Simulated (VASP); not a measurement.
# TiAl3Ni2 (P-3m1) in VASP: notebook, part 2 of 2

VASP 6.6.1. The steps go on from the part before.

## 4. Single point, PBE (15.08 Å³/atom)

This run uses another cell than the first one, of 15.08 Å³/atom.

File INCAR:

```
SYSTEM = TiAl3Ni2
PREC     = Accurate       ! precision mode
ENCUT    = 520            ! plane-wave cutoff, eV
EDIFF    = 1E-6           ! SCF threshold, eV
ISMEAR   = 0              ! smearing method
SIGMA    = 0.1            ! smearing width, eV
LREAL    = .FALSE.        ! projectors in reciprocal space
LASPH    = .TRUE.         ! aspherical terms in the spheres
NELM     = 60             ! most SCF steps
ALGO     = Fast           ! electronic algorithm
ISIF     = 2              ! what is computed and relaxed
LWAVE    = .FALSE.        ! write WAVECAR
LCHARG   = .FALSE.        ! write CHGCAR
GGA      = PE             ! functional
NBANDS   = 30             ! bands
```

File KPOINTS:

```
regular mesh
0
G
  12 12 8
  0 0 0
```

File POSCAR:

```
TiAl3Ni2
1.0
    4.3012956188      0.0000000297      0.0000000000
   -2.1506478351      3.7250312602      0.0000000000
    0.0000000000      0.0000000000      5.6481011048
Ti Al Ni
1 3 2
Direct
    0.0000000000      0.0000000000      0.5000000000
    0.3333333333      0.6666666667      0.2582978660
    0.6666666667      0.3333333333      0.7417021340
    0.0000000000      0.0000000000      0.0000000000
    0.3333333333      0.6666666667      0.7465201615
    0.6666666667      0.3333333333      0.2534798385
```

Potentials or basis: VASP PAW PBE potentials, release 64 (Ti_sv, Al, Ni).

Command:

```
$ cat potpaw_PBE.64/Ti_sv/POTCAR potpaw_PBE.64/Al/POTCAR potpaw_PBE.64/Ni/POTCAR > POTCAR
$ mpirun -np 1 vasp_std > vasp.out
```

OUTCAR:

```text
SYSTEM = TiAl3Ni2
   PREC = Accurate
   ENCUT = 520
   EDIFF = 1E-6
   ISMEAR = 0
   LREAL = .FALSE.
   LASPH = .TRUE.
   NELM = 60
   ISIF = 2
   GGA = PE

 ion  position               nearest neighbor table
   1  0.000  0.000  0.500-   4 2.82   4 2.82   2 2.83   3 2.83   2 2.83   3 2.83   3 2.83   2 2.83
                             6 2.85   5 2.85   6 2.85   5 2.85   6 2.85   5 2.85
   2  0.333  0.667  0.258-   6 2.48   6 2.48   6 2.48   5 2.76   1 2.83   1 2.83   1 2.83   4 2.88
                             4 2.88   4 2.88   5 2.89
   3  0.667  0.333  0.742-   5 2.48   5 2.48   5 2.48   6 2.76   1 2.83   1 2.83   1 2.83   4 2.88
                             4 2.88   4 2.88   6 2.89
   4  0.000  0.000  0.000-   1 2.82   1 2.82   6 2.87   5 2.87   5 2.87   6 2.87   6 2.87   5 2.87
                             3 2.88   2 2.88   2 2.88   3 2.88   2 2.88   3 2.88
   5  0.333  0.667  0.747-   3 2.48   3 2.48   3 2.48   2 2.76   1 2.85   1 2.85   1 2.85   4 2.87
                             4 2.87   4 2.87   2 2.89
   6  0.667  0.333  0.253-   2 2.48   2 2.48   2 2.48   3 2.76   1 2.85   1 2.85   1 2.85   4 2.87
                             4 2.87   4 2.87   3 2.89

  LATTYP: Found a hexagonal cell.
 ALAT       =     4.3012956188
 C/A-ratio  =     1.3131162341

  Lattice vectors:

 A1 = (   4.3012956188,   0.0000000297,   0.0000000000)
 A2 = (  -2.1506478351,   3.7250312602,   0.0000000000)
 A3 = (   0.0000000000,   0.0000000000,   5.6481011048)

Analysis of symmetry for initial positions (statically):
=====================================================================
 Subroutine PRICEL returns:
 Original cell was already a primitive cell.

 Routine SETGRP: Setting up the symmetry group for a
 hexagonal supercell.

 Subroutine GETGRP returns: Found 12 space group operations
 (whereof 12 operations were pure point group operations)
 out of a pool of 24 trial point group operations.

The static configuration has the point symmetry D_3d.

Analysis of symmetry for dynamics (positions and initial velocities):
=====================================================================
 Subroutine PRICEL returns:
 Original cell was already a primitive cell.

 Routine SETGRP: Setting up the symmetry group for a
 hexagonal supercell.

 Subroutine GETGRP returns: Found 12 space group operations
 (whereof 12 operations were pure point group operations)
 out of a pool of 24 trial point group operations.

The dynamic configuration has the point symmetry D_3d.

 Subroutine INISYM returns: Found 12 space group operations
 (whereof 12 operations are pure point group operations),
 and found     1 'primitive' translations

----------------------------------------------------------------------------------------

                                     Primitive cell

  volume of cell :      90.4965

  direct lattice vectors                    reciprocal lattice vectors
     4.301295619  0.000000030  0.000000000     0.232488088  0.134227063  0.000000000
    -2.150647835  3.725031260  0.000000000    -0.000000002  0.268454122  0.000000000
     0.000000000  0.000000000  5.648101105     0.000000000  0.000000000  0.177050655

  length of vectors
     4.301295619  4.301295619  5.648101105     0.268454122  0.268454122  0.177050655

[... 47 lines left out ...]
  0.166667 -0.000000  0.000000      6.000000
  0.250000  0.000000  0.000000      6.000000
  0.333333 -0.000000  0.000000      6.000000
  0.416667  0.000000  0.000000      6.000000
[... 16 lines left out ...]
  0.166667 -0.000000  0.125000      6.000000
  0.000000  0.166667  0.125000      6.000000
 [... further k-points ...]
   k-points           NKPTS =    131   k-points in BZ     NKDIM =    131   number of bands    NBANDS=     30
   number of dos      NEDOS =    301   number of ions     NIONS =      6
   total plane-waves  NPLWV =  43008
   dimension x,y,z NGX =    32 NGY =   32 NGZ =   42
   dimension x,y,z NGXF=    64 NGYF=   64 NGZF=   84
   ions per type =               1   3   2
   NGX,Y,Z   is equivalent  to a cutoff of  12.37, 12.37, 12.36 a.u.
   NGXF,Y,Z  is equivalent  to a cutoff of  24.74, 24.74, 24.72 a.u.
 SYSTEM =  TiAl3Ni2
   PREC   = accura    normal or accurate (medium, high low for compatibility)
   ISTART =      0    job   : 0-new  1-cont  2-samecut
   ICHARG =      2    charge: 1-file 2-atom 10-const
   ISPIN  =      1    spin polarized calculation?
   LNONCOLLINEAR =      F non collinear calculations
   LSORBIT =      F    spin-orbit coupling
   LASPH  =      T    aspherical Exc in radial PAW
   ENCUT  =  520.0 eV  38.22 Ry    6.18 a.u.   8.00  8.00 10.50*2*pi/ulx,y,z
   NELM   =     60;   NELMIN=  2; NELMDL= -5     # of ELM steps
   EDIFF  = 0.1E-05   stopping-criterion for ELM
   LREAL  =      F    real-space projection
   EDIFFG = 0.1E-04   stopping-criterion for IOM
   NSW    =      0    number of steps for IOM
   IBRION =     -1    ionic relax: 0-MD 1-quasi-New 2-CG
   NFREE  =      0    steps in history (QN), initial steepest desc. (CG)
   ISIF   =      2    stress and relaxation
   ISYM   =      2    0-nonsym 1-usesym 2-fastsym
   POTIM  = 0.5000    time-step for ionic-motion
   TEBEG  =    0.0;   TEEND  =   0.0 temperature during run
   PSTRESS=    0.0 pullay stress
   NELECT =      41.0000    total number of electrons
   NUPDOWN=      -1.0000    fix difference up-down
   EMIN   =  10.00;   EMAX   =-10.00  energy-range for DOS
   EFERMI =   0.00;   METHOD = LEGACY
   ISMEAR =     0;   SIGMA  =   0.10  broadening in eV -4-tet -1-fermi 0-gaus
   EFERMI_NEDOS =   21; number of points for ismear=-14 and -15
   IALGO  =     68    algorithm
   IMIX   =      4    mixing-type and parameters
     AMIX     =   0.40;   BMIX     =  1.00
     AMIX_MAG =   1.60;   BMIX_MAG =  1.00
  volume/ion in A,a.u.               =      15.08       101.78
  Fermi-wavevector in a.u.,A,eV,Ry     =   1.257358  2.376062 21.510113  1.580949
  Thomas-Fermi vector in A             =   2.391021
   LORBIT       =      0    0 simple, 1 ext, 2 COOP (PROOUT), +10 PAW based schemes
   GGA     = PE    functional components
   LHFCALC =     F    Hartree Fock is set to
   AEXX    =    0.0000 exact exchange contribution
   IVDW    =     0    specifies the selected vdW correction
   LEPSILON=     F    determine dielectric tensor
   LRPA    =     F    only Hartree local field effects (RPA)
 non-spin polarized calculation
 RMM-DIIS sequential band-by-band and
 Gauss-broadening in eV      SIGMA  =   0.10
  energy-cutoff  :      520.00
  volume of cell :       90.50
 maximum number of plane-waves:      2457
   NGX = 15   NGY = 15   NGZ = 21

 number of electron      41.0000008 magnetization

 Free energy of the ion-electron system (eV)
  ---------------------------------------------------
  ext. energy  EPLUGINS =         0.00000000
  ---------------------------------------------------
  free energy    TOTEN  =       -32.79083355 eV

  energy without entropy =      -32.77156019  energy(sigma->0) =      -32.78119687

 E-fermi :   7.9821     XC(G=0): -11.1004

 val. band max:        7.9750439138   @ k =   0.2500   0.0000   0.1250
 cond. band min:       7.9845542117   @ k =   0.2500   0.0000   0.3750
 fundamental gap:      0.0095102979
 Fermi energy:         7.9821446115

 k-point     1 :       0.0000    0.0000    0.0000
  band No.  band energies     occupation
      1     -49.1300      2.00000
      2     -25.4189      2.00000
      3     -25.4189      2.00000
      4     -25.3168      2.00000
      5      -1.6307      2.00000
      6       2.3481      2.00000
[... 781 lines left out ...]
     29      12.3905      0.00000
     30      12.7818      0.00000

 [... further k-points ...]

------------------------ aborting loop because EDIFF is reached ----------------------------------------

  FORCE on cell =-STRESS in cart. coord.  units (eV):
  Direction    XX          YY          ZZ          XY          YZ          ZX
  --------------------------------------------------------------------------------------
  -------------------------------------------------------------------------------------
  Total       -5.7240270     -5.7240270     -5.7866348     -0.0000000     -0.0000000     -0.0000000
  in kB     -101.3399245   -101.3399245   -102.4483535     -0.0000000     -0.0000000     -0.0000000
  external PRESSURE =    -101.7094008 kB  Pullay stress =       0.0000000 kB

 VOLUME and BASIS-vectors are now :
 -----------------------------------------------------------------------------
  energy-cutoff  :      520.00
  volume of cell :       90.50
      direct lattice vectors                 reciprocal lattice vectors
     4.301295619  0.000000030  0.000000000     0.232488088  0.134227063  0.000000000
    -2.150647835  3.725031260  0.000000000    -0.000000002  0.268454122  0.000000000
     0.000000000  0.000000000  5.648101105     0.000000000  0.000000000  0.177050655

 POSITION                                       TOTAL-FORCE (eV/Angst)
 -----------------------------------------------------------------------------------
      0.00000      0.00000      2.82405        -0.000000     -0.000000      0.000000
     -0.00000      2.48335      1.45889        -0.000000      0.000000      0.005222
      2.15065      1.24168      4.18921         0.000000     -0.000000     -0.005222
      0.00000      0.00000      0.00000        -0.000000     -0.000000      0.000000
     -0.00000      2.48335      4.21642        -0.000000     -0.000000      0.002052
      2.15065      1.24168      1.43168         0.000000      0.000000     -0.002052
 -----------------------------------------------------------------------------------
    total drift:                                0.000000      0.000000      0.000000

  FREE ENERGIE OF THE ION-ELECTRON SYSTEM (eV)
  ---------------------------------------------------
  free  energy   TOTEN  =       -32.7908335535 eV

  energy  without entropy=      -32.7715601905  energy(sigma->0) =      -32.78119687
```

Run time: 11 min. Hardware: 1 thread of Intel Xeon Platinum 8175M at 2.50GHz (Skylake/Cascade Lake), shared host; peak memory 0.45 GiB.

What came out:

| Property | Result |
| --- | --- |
| Free energy | -32.7908 eV |
| Pressure | -10.2 GPa |
| Largest force | 0.005 eV/Å |
| Band gap on the k mesh | zero (an odd number of electrons rules out a gap without spin polarisation) |

Forces on the atoms (eV/Å):
```
Ti   0.000  0.000  0.000
Al   0.000  0.000  0.005
Al   0.000  0.000 -0.005
Al   0.000  0.000  0.000
Ni   0.000  0.000  0.002
Ni   0.000  0.000 -0.002
```

Levels at points of the mesh, in eV from the Fermi level:
| k point | band 16 | band 17 | band 18 | band 19 | band 20 | band 21 | band 22 | band 23 | band 24 | band 25 |
| --- | --- | --- | --- | --- | --- | --- | --- | --- | --- | --- |
| (0.00, 0.00, 0.00) | -1.54 | -1.14 | -0.53 | -0.53 | 0.69 | 0.69 | 0.70 | 1.75 | 1.75 | 3.00 |
| (0.50, 0.00, 0.00) | -1.64 | -1.52 | -1.27 | -1.26 | -0.78 | -0.66 | -0.26 | 0.72 | 1.04 | 1.46 |
| (0.00, 0.00, 0.50) | -1.64 | -0.41 | -0.23 | -0.23 | 0.56 | 0.56 | 1.91 | 2.09 | 2.09 | 2.72 |
| (0.50, 0.00, 0.50) | -1.74 | -1.54 | -1.30 | -1.30 | -0.27 | 0.11 | 0.81 | 0.89 | 1.03 | 1.22 |

Caveat: the cell stands under tension. Spin polarisation is off, so any magnetic state and its effect on volume and gap are missing.

The gap in the log of VASP goes by the Fermi energy; the results here count the filled bands.